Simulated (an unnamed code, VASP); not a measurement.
# Two plane-wave programs on InP3

File INCAR:

```
PREC = Accurate
ENCUT = 500
EDIFF = 1E-6
ISMEAR = 0
SIGMA = 0.15
LREAL = False
LASPH = True
NELM = 120
ALGO = Normal
ISIF = 2
LWAVE = False
LCHARG = True
LELF = True
LVHAR = True
NBANDS = 38
GGA_COMPAT = False
```

Contents of KPOINTS:

```
regular mesh
0
Gamma
  9 9 9
```

File POSCAR:

```
InP3
1.0
    3.6903573630      2.1306288169      3.2380850011
   -3.6903573630      2.1306288169      3.2380850011
    0.0000000000     -4.2612576339      3.2380850011
In P
2 6
Direct
    0.2746269996      0.2746269996      0.2746269996
    0.7253730004      0.7253730004      0.7253730004
    0.7873956371      0.2415343362      0.8004025075
    0.8004025075      0.7873956371      0.2415343362
    0.2415343362      0.8004025075      0.7873956371
    0.1995974925      0.7584656638      0.2126043629
    0.7584656638      0.2126043629      0.1995974925
    0.2126043629      0.1995974925      0.7584656638
```

Input for the unnamed code:

```yaml
crystal:
  lattice:
    - [3.690357363, 2.1306288169, 3.2380850011]
    - [-3.690357363, 2.1306288169, 3.2380850011]
    - [0.0, -4.2612576339, 3.2380850011]
  atoms:
    - { symbol: In, position: [0.2746269996, 0.2746269996, 0.2746269996] }
    - { symbol: In, position: [0.7253730004, 0.7253730004, 0.7253730004] }
    - { symbol: P, position: [0.7873956371, 0.2415343362, 0.8004025075] }
    - { symbol: P, position: [0.8004025075, 0.7873956371, 0.2415343362] }
    - { symbol: P, position: [0.2415343362, 0.8004025075, 0.7873956371] }
    - { symbol: P, position: [0.1995974925, 0.7584656638, 0.2126043629] }
    - { symbol: P, position: [0.7584656638, 0.2126043629, 0.1995974925] }
    - { symbol: P, position: [0.2126043629, 0.1995974925, 0.7584656638] }
basis:
  ecutwfc: 420
kpoints:
  mp_grid: { grid: [9, 9, 9] }
hamiltonian:
  xc: lda
  pseudopotentials: { kind: paw, paw: { folder: soft_1 } }
scf:
  occupations: { method: gaussian, width: 0.15 }
output:
  forces: true
  stress: true
  eigenvalues: true
  write_density: true
  write_potential: true
  elf: true
  volumetric_format: npy
```

Change from the starting cell: mode 4 frozen in at +0.000 Å and mode 19 at -0.048 Å (largest displacements).

Alike in both runs: task single point; functional LDA; k mesh 9 × 9 × 9; occupations gaussian, width 0.15 eV; no spin polarisation.

```csv
,VASP,unnamed code
version,VASP 6.6.1,unnamed code
potentials or method,"VASP PAW LDA potentials, release 64 (In_d, P)","scalar-relativistic, plane waves, PAW"
plane-wave cutoff (eV),500,420
valence electrons in the cell,56,56
```

VASP gave:

| Quantity | Value |
| --- | --- |
| gap on the k mesh at the Fermi level (eV) | none |
| pressure (GPa) | 0.3 |
| rms of the force components (eV/Å) | 0.418 |

Question: Estimate the unnamed code's values.

Answer: gap on the k mesh at the Fermi level (eV): none; pressure (GPa): 0.5; rms of the force components (eV/Å): 0.428.

The unnamed code warns that its potentials were made for another functional, while VASP's fit it. LDA's correlation is that of Perdew and Zunger in VASP and of Perdew and Wang (1992) in the unnamed code. Atom by atom the forces differ by 0.025 eV/Å (rms over components). A gap of «none» marks a metal or a gap that the smearing closes.

Run times:

- unnamed code: 19 s of wall time on 4 threads of an Arm Neoverse V1, started by `dft run input.yaml --threads 4 --pin off --max-ram 8192MiB --backend cpu --events-out ev --progress --plain --runs-dir out`.

Each run was timed once on a shared host, so it is rough. A time includes anything else that the run computed. The unnamed code was a development build.
